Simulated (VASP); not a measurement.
# ZnS (zincblende type) (F-43m) in VASP: single point with PBE

Aim: the single point of ZnS (zincblende type) with PBE.

Everything below comes from runs of VASP 6.6.1. Logs are shortened: lines on timing, memory, paths and dates and some standing lists are left out, and cuts for length are marked.

**1. The cell of the first run**

Symmetry: F-43m, No. 216, cubic system. The conventional cell has a = 4.879 Å, b = 4.879 Å, c = 4.879 Å, α = 90.00°, β = 90.00°, γ = 90.00°. Zn (site symmetry -43m) has 4 S at 2.11 Å within 2.8 Å. S (site symmetry -43m) has 4 Zn at 2.11 Å within 2.8 Å.

**2. Single point, PBE (14.52 Å³/atom)**

File INCAR:

```
  PREC = Accurate
  ENCUT = 500
  EDIFF = 1E-6
  ISMEAR = -1
  SIGMA = 0.08
  LREAL = False
  LASPH = True
  NELM = 120
  ALGO = Normal
  ISIF = 2
  LWAVE = False
  LCHARG = True
  GGA = PE
  LELF = True
  LVHAR = True
  NBANDS = 16
  GGA_COMPAT = False
```

File KPOINTS:

```
regular mesh
0
Gamma
  14 14 14
```

File POSCAR:

```
ZnS
1.0
    0.0000000000      2.4394808399      2.4394808399
    2.4394808399      0.0000000000      2.4394808399
    2.4394808399      2.4394808399      0.0000000000
Zn S
1 1
Direct
    0.0000000000      0.0000000000      0.0000000000
    0.2500000000      0.2500000000      0.2500000000
```

Potentials or basis: VASP PAW PBE potentials, release 64 (Zn, S).

The run is started by

```console
$ cat potpaw_PBE.64/Zn/POTCAR potpaw_PBE.64/S/POTCAR > POTCAR
$ mpirun -np 1 vasp_std > vasp.out
```

OUTCAR:

```text
PREC = Accurate
   ENCUT = 500
   EDIFF = 1E-6
   ISMEAR = -1
   LREAL = False
   LASPH = True
   NELM = 120
   ISIF = 2
   GGA = PE

 ion  position               nearest neighbor table
   1  0.000  0.000  0.000-   2 2.11   2 2.11   2 2.11   2 2.11
   2  0.250  0.250  0.250-   1 2.11   1 2.11   1 2.11   1 2.11

  LATTYP: Found a face centered cubic cell.
 ALAT       =     4.8789616798

  Lattice vectors:

 A1 = (   0.0000000000,   2.4394808399,   2.4394808399)
 A2 = (   2.4394808399,   0.0000000000,   2.4394808399)
 A3 = (   2.4394808399,   2.4394808399,   0.0000000000)

Analysis of symmetry for initial positions (statically):
=====================================================================
 Subroutine PRICEL returns:
 Original cell was already a primitive cell.

 Routine SETGRP: Setting up the symmetry group for a
 face centered cubic supercell.

 Subroutine GETGRP returns: Found 24 space group operations
 (whereof 24 operations were pure point group operations)
 out of a pool of 48 trial point group operations.

The static configuration has the point symmetry T_d .

Analysis of symmetry for dynamics (positions and initial velocities):
=====================================================================
 Subroutine PRICEL returns:
 Original cell was already a primitive cell.

 Routine SETGRP: Setting up the symmetry group for a
 face centered cubic supercell.

 Subroutine GETGRP returns: Found 24 space group operations
 (whereof 24 operations were pure point group operations)
 out of a pool of 48 trial point group operations.

The dynamic configuration has the point symmetry T_d .

 Subroutine INISYM returns: Found 24 space group operations
 (whereof 24 operations are pure point group operations),
 and found     1 'primitive' translations

----------------------------------------------------------------------------------------

                                     Primitive cell

  volume of cell :      29.0350

  direct lattice vectors                    reciprocal lattice vectors
     0.000000000  2.439480840  2.439480840    -0.204961643  0.204961643  0.204961643
     2.439480840  0.000000000  2.439480840     0.204961643 -0.204961643  0.204961643
     2.439480840  2.439480840  0.000000000     0.204961643  0.204961643 -0.204961643

  length of vectors
     3.449946889  3.449946889  3.449946889     0.355003979  0.355003979  0.355003979

  position of ions in fractional coordinates (direct lattice)
     0.000000000  0.000000000  0.000000000
     0.250000000  0.250000000  0.250000000

  ion indices of the primitive-cell ions
   primitive index   ion index
                 1           1
                 2           2

----------------------------------------------------------------------------------------

 KPOINTS: regular mesh

Automatic generation of k-mesh.
 Grid dimensions read from file:
 generate k-points for:   14   14   14

 Generating k-lattice:

  Cartesian coordinates                     Fractional coordinates (reciprocal lattice)
    -0.014640117  0.014640117  0.014640117     0.071428571  0.000000000  0.000000000
     0.014640117 -0.014640117  0.014640117     0.000000000  0.071428571  0.000000000
     0.014640117  0.014640117 -0.014640117     0.000000000  0.000000000  0.071428571

  Length of vectors
     0.025357427  0.025357427  0.025357427

  Shift w.r.t. Gamma in fractional coordinates (k-lattice)
     0.000000000  0.000000000  0.000000000

 Subroutine IBZKPT returns following result:
 ===========================================

 Found    104 irreducible k-points:

 Following reciprocal coordinates:
            Coordinates               Weight
  0.000000  0.000000  0.000000      1.000000
  0.071429  0.000000  0.000000      8.000000
  0.142857  0.000000  0.000000      8.000000
  0.214286  0.000000  0.000000      8.000000
  0.285714  0.000000  0.000000      8.000000
  0.357143  0.000000  0.000000      8.000000
[... 16 lines left out ...]
  0.214286  0.142857  0.000000     24.000000
  0.285714  0.142857  0.000000     24.000000
 [... further k-points ...]
   k-points           NKPTS =    104   k-points in BZ     NKDIM =    104   number of bands    NBANDS=     16
   number of dos      NEDOS =    301   number of ions     NIONS =      2
   total plane-waves  NPLWV =  21952
   dimension x,y,z NGX =    28 NGY =   28 NGZ =   28
   dimension x,y,z NGXF=    56 NGYF=   56 NGZF=   56
   ions per type =               1   1
   NGX,Y,Z   is equivalent  to a cutoff of  13.49, 13.49, 13.49 a.u.
   NGXF,Y,Z  is equivalent  to a cutoff of  26.99, 26.99, 26.99 a.u.
 SYSTEM =  unknown system
   PREC   = accura    normal or accurate (medium, high low for compatibility)
   ISTART =      0    job   : 0-new  1-cont  2-samecut
   ICHARG =      2    charge: 1-file 2-atom 10-const
   ISPIN  =      1    spin polarized calculation?
   LNONCOLLINEAR =      F non collinear calculations
   LSORBIT =      F    spin-orbit coupling
   LASPH  =      T    aspherical Exc in radial PAW
   ENCUT  =  500.0 eV  36.75 Ry    6.06 a.u.   6.29  6.29  6.29*2*pi/ulx,y,z
   NELM   =    120;   NELMIN=  2; NELMDL= -5     # of ELM steps
   EDIFF  = 0.1E-05   stopping-criterion for ELM
   LREAL  =      F    real-space projection
   EDIFFG = 0.1E-04   stopping-criterion for IOM
   NSW    =      0    number of steps for IOM
   IBRION =     -1    ionic relax: 0-MD 1-quasi-New 2-CG
   NFREE  =      0    steps in history (QN), initial steepest desc. (CG)
   ISIF   =      2    stress and relaxation
   ISYM   =      2    0-nonsym 1-usesym 2-fastsym
   POTIM  = 0.5000    time-step for ionic-motion
   TEBEG  =    0.0;   TEEND  =   0.0 temperature during run
   PSTRESS=    0.0 pullay stress
   NELECT =      18.0000    total number of electrons
   NUPDOWN=      -1.0000    fix difference up-down
   EMIN   =  10.00;   EMAX   =-10.00  energy-range for DOS
   EFERMI =   0.00;   METHOD = LEGACY
   ISMEAR =    -1;   SIGMA  =   0.08  broadening in eV -4-tet -1-fermi 0-gaus
   EFERMI_NEDOS =   21; number of points for ismear=-14 and -15
   IALGO  =     38    algorithm
   IMIX   =      4    mixing-type and parameters
     AMIX     =   0.40;   BMIX     =  1.00
     AMIX_MAG =   1.60;   BMIX_MAG =  1.00
  volume/ion in A,a.u.               =      14.52        97.97
  Fermi-wavevector in a.u.,A,eV,Ry     =   1.395913  2.637892 26.511935  1.948572
  Thomas-Fermi vector in A             =   2.519318
   LORBIT       =      0    0 simple, 1 ext, 2 COOP (PROOUT), +10 PAW based schemes
   GGA     = PE    functional components
   LHFCALC =     F    Hartree Fock is set to
   AEXX    =    0.0000 exact exchange contribution
   IVDW    =     0    specifies the selected vdW correction
   LEPSILON=     F    determine dielectric tensor
   LRPA    =     F    only Hartree local field effects (RPA)
 non-spin polarized calculation
  energy-cutoff  :      500.00
  volume of cell :       29.04
 maximum number of plane-waves:       754
 NGX is ok and might be reduce to    28

 number of electron      17.9999991 magnetization

 Free energy of the ion-electron system (eV)
  ---------------------------------------------------
  ext. energy  EPLUGINS =         0.00000000
  ---------------------------------------------------
  free energy    TOTEN  =        -5.59524898 eV

  energy without entropy =       -5.59524898  energy(sigma->0) =       -5.59524898

 E-fermi :   6.8520     XC(G=0): -11.1528

 val. band max:        5.5531208113   @ k =   0.0000   0.0000   0.0000
 cond. band min:       8.0930283179   @ k =   0.5000   0.5000   0.0000
 fundamental gap:      2.5399075066
 Fermi energy:         6.8520253876

 k-point     1 :       0.0000    0.0000    0.0000
  band No.  band energies     occupation
      1     -10.2543      2.00000
      2      -2.5877      2.00000
      3      -2.5877      2.00000
      4      -2.5877      2.00000
      5      -1.6658      2.00000
      6      -1.6658      2.00000
[... 8 lines left out ...]
     15      17.5588      0.00000
     16      19.1364      0.00000

 k-point     2 :       0.0714    0.0000    0.0000
  band No.  band energies     occupation
      1     -10.1919      2.00000
      2      -2.5990      2.00000
      3      -2.5749      2.00000
      4      -2.5749      2.00000
      5      -1.6678      2.00000
      6      -1.6678      2.00000
[... 8 lines left out ...]
     15      17.2263      0.00000
     16      19.4243      0.00000

 k-point     3 :       0.1429    0.0000    0.0000
  band No.  band energies     occupation
      1     -10.0102      2.00000
      2      -2.6264      2.00000
      3      -2.5402      2.00000
      4      -2.5402      2.00000
      5      -1.6712      2.00000
      6      -1.6712      2.00000
[... 8 lines left out ...]
     15      16.6940      0.00000
     16      19.4094      0.00000

 k-point     4 :       0.2143    0.0000    0.0000
  band No.  band energies     occupation
      1      -9.7278      2.00000
      2      -2.6517      2.00000
      3      -2.4936      2.00000
      4      -2.4936      2.00000
      5      -1.6698      2.00000
      6      -1.6698      2.00000
[... 8 lines left out ...]
     15      16.5007      0.00000
     16      18.8444      0.00000
[... 324 lines left out ...]
 k-point    22 :       0.1429    0.1429    0.0000
  band No.  band energies     occupation
      1      -9.9285      2.00000
      2      -2.6758      2.00000
      3      -2.5024      2.00000
      4      -2.5024      2.00000
      5      -1.7158      2.00000
      6      -1.6349      2.00000
[... 8 lines left out ...]
     15      17.8328      0.00000
     16      21.0173      0.00000

 k-point    23 :       0.2143    0.1429    0.0000
  band No.  band energies     occupation
      1      -9.7186      2.00000
      2      -2.7126      2.00000
      3      -2.4563      2.00000
      4      -2.4534      2.00000
      5      -1.7327      2.00000
      6      -1.6213      2.00000
[... 8 lines left out ...]
     15      17.8459      0.00000
     16      21.1022      0.00000

 k-point    24 :       0.2857    0.1429    0.0000
  band No.  band energies     occupation
      1      -9.4233      2.00000
      2      -2.7275      2.00000
      3      -2.4088      2.00000
      4      -2.4003      2.00000
      5      -1.7313      2.00000
      6      -1.6072      2.00000
[... 8 lines left out ...]
     15      18.0280      0.00000
     16      20.4915      0.00000

 [... further k-points ...]

------------------------ aborting loop because EDIFF is reached ----------------------------------------

  FORCE on cell =-STRESS in cart. coord.  units (eV):
  Direction    XX          YY          ZZ          XY          YZ          ZX
  --------------------------------------------------------------------------------------
  -------------------------------------------------------------------------------------
  Total        8.6323857      8.6323857      8.6323857     -0.0000000     -0.0000000      0.0000000
  in kB      476.3423426    476.3423426    476.3423426     -0.0000000     -0.0000000      0.0000000
  external PRESSURE =     476.3423426 kB  Pullay stress =       0.0000000 kB

 VOLUME and BASIS-vectors are now :
 -----------------------------------------------------------------------------
  energy-cutoff  :      500.00
  volume of cell :       29.04
      direct lattice vectors                 reciprocal lattice vectors
     0.000000000  2.439480840  2.439480840    -0.204961643  0.204961643  0.204961643
     2.439480840  0.000000000  2.439480840     0.204961643 -0.204961643  0.204961643
     2.439480840  2.439480840  0.000000000     0.204961643  0.204961643 -0.204961643

 POSITION                                       TOTAL-FORCE (eV/Angst)
 -----------------------------------------------------------------------------------
      0.00000      0.00000      0.00000        -0.000000     -0.000000     -0.000000
      1.21974      1.21974      1.21974         0.000000      0.000000      0.000000
 -----------------------------------------------------------------------------------
    total drift:                                0.000001      0.000001      0.000001

  FREE ENERGIE OF THE ION-ELECTRON SYSTEM (eV)
  ---------------------------------------------------
  free  energy   TOTEN  =        -5.5952489811 eV

  energy  without entropy=       -5.5952489785  energy(sigma->0) =       -5.59524898
```

Wall time 56 s (1 thread of Intel Xeon (Emerald Rapids), shared host); peak memory 0.19 GiB.

Results:

* Free energy: -5.5952 eV
* Pressure: 47.6 GPa
* Band gap on the k mesh: 2.54 eV (least direct gap 3.56 eV)

Levels at points of the mesh, in eV from the valence-band top:
```csv
k point,band 6,band 7,band 8,band 9,band 10,band 11,band 12,band 13
"(0.00, 0.00, 0.00)",-7.22,0.00,0.00,0.00,3.56,5.94,5.94,5.94
"(0.50, 0.00, 0.00)",-7.15,-6.81,-1.41,-1.41,3.80,6.52,6.52,9.73
"(0.50, 0.50, 0.00)",-6.90,-5.95,-3.57,-3.57,2.54,3.66,13.60,14.00
```

Caveat: the cell stands under pressure.
